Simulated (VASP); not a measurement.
A run of VASP 6.6.1:

The input INCAR:

```
ALGO     = Normal         # electronic algorithm
EDIFF    = 1E-6           # SCF threshold, eV
ENCUT    = 600            # plane-wave cutoff, eV
GGA      = PE             # functional
GGA_COMPAT= False        
ISIF     = 2              # what is computed and relaxed
ISMEAR   = -1             # smearing method
ISPIN    = 2              # spin polarisation
LASPH    = True           # aspherical terms in the spheres
LCHARG   = False          # write CHGCAR
LMAXMIX  = 4              # l up to which the mixer works
LORBIT   = 11             # projections on sites
LREAL    = False          # projectors in reciprocal space
LWAVE    = False          # write WAVECAR
MAGMOM   = 0 1.7 1.7 1.7  # initial moments
NBANDS   = 26             # bands
NELM     = 200            # most SCF steps
PREC     = Accurate       # precision mode
SIGMA    = 0.1            # smearing width, eV
```

File KPOINTS:

```
k-points
0
Gamma
  5 5 5
```

The input POSCAR:

```
Co3H
1.0
    3.3232880000      0.0000000000      0.0000000000
    0.0000000000      3.3232880000      0.0000000000
    0.0000000000      0.0000000000      3.3232880000
H Co
1 3
Direct
    0.0000000000      0.0000000000      0.0000000000
    0.5000000000      0.5000000000      0.0000000000
    0.5000000000      0.0000000000      0.5000000000
    0.0000000000      0.5000000000      0.5000000000
```

Potentials or basis: VASP PAW PBE potentials, release 64 (H, Co).

Run with:

```console
$ cat potpaw_PBE.64/H/POTCAR potpaw_PBE.64/Co/POTCAR > POTCAR
$ mpirun -np 1 vasp_std > vasp.out
```

Hardware: 1 thread of Intel Xeon 8259CL (shared host).

Q: Estimate the wall time of this run.

A: It took 64 s on 1 thread of Intel Xeon 8259CL, on a shared host, peak memory 0.17 GiB. Counts: scf iterations 14, k points 10.
